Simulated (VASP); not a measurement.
Runs of VASP 6.6.1 on Os. The structure is that of space group P6_3/mmc (No. 194), or close to it. The cells are those of the table. 

```tsv
cell	k mesh	gap on the mesh (eV)	pressure (GPa)
a = 2.743, b = 2.743, c = 8.804 Å, angles 90.0, 90.0, 120.0°, 4 atoms	15 × 15 × 4	none	-0.3
a = 2.779, b = 2.779, c = 8.920 Å, angles 90.0, 90.0, 120.0°, 4 atoms	15 × 15 × 4	none	-14.5
a = 2.668, b = 2.668, c = 8.563 Å, angles 90.0, 90.0, 120.0°, 4 atoms	15 × 15 × 4	none	(b)
a = 2.706, b = 2.706, c = 8.685 Å, angles 90.0, 90.0, 120.0°, 4 atoms	15 × 15 × 4	none	17.6
a = 2.628, b = 2.628, c = 8.437 Å, angles 90.0, 90.0, 120.0°, 4 atoms	15 × 15 × 4	none	69.3
a = 2.743, b = 2.743, c = 8.804 Å, angles 90.0, 90.0, 120.0°, 4 atoms	17 × 17 × 5	none	-0.3
a = 2.848, b = 2.848, c = 9.143 Å, angles 90.0, 90.0, 120.0°, 4 atoms	15 × 15 × 4	none	(a)
a = 2.814, b = 2.814, c = 9.033 Å, angles 90.0, 90.0, 120.0°, 4 atoms	15 × 15 × 4	none	-25.6
```

Alike in all rows: task single point; level PBE; potentials or basis VASP PAW PBE potentials, release 64 (Os); no spin polarisation; cutoff (eV) 520; smearing fermi-dirac 0.1 eV.

Estimate the missing entries.

(a) -34.3; (b) 40.4.

Caveats: spin-orbit coupling is left out, which moves the levels of the heavy elements; the cell stands under tension (at least some runs); the cell stands under pressure (at least some runs).

A k mesh can miss the band edges, and the runs leave out spin-orbit coupling on Os.

A gap of «none» marks levels without a gap at the run's occupations.

Run times: 8 timed runs behind this (PBE single point; inputs of 4 atoms) took 83 s to 3 min of wall time each (median 2.2 min), on one MPI rank of AMD EPYC 7R43 (Zen 3). Launch command: `mpirun -np 1 vasp_std > vasp.out`. The hosts were shared with other jobs, which can slow a run.
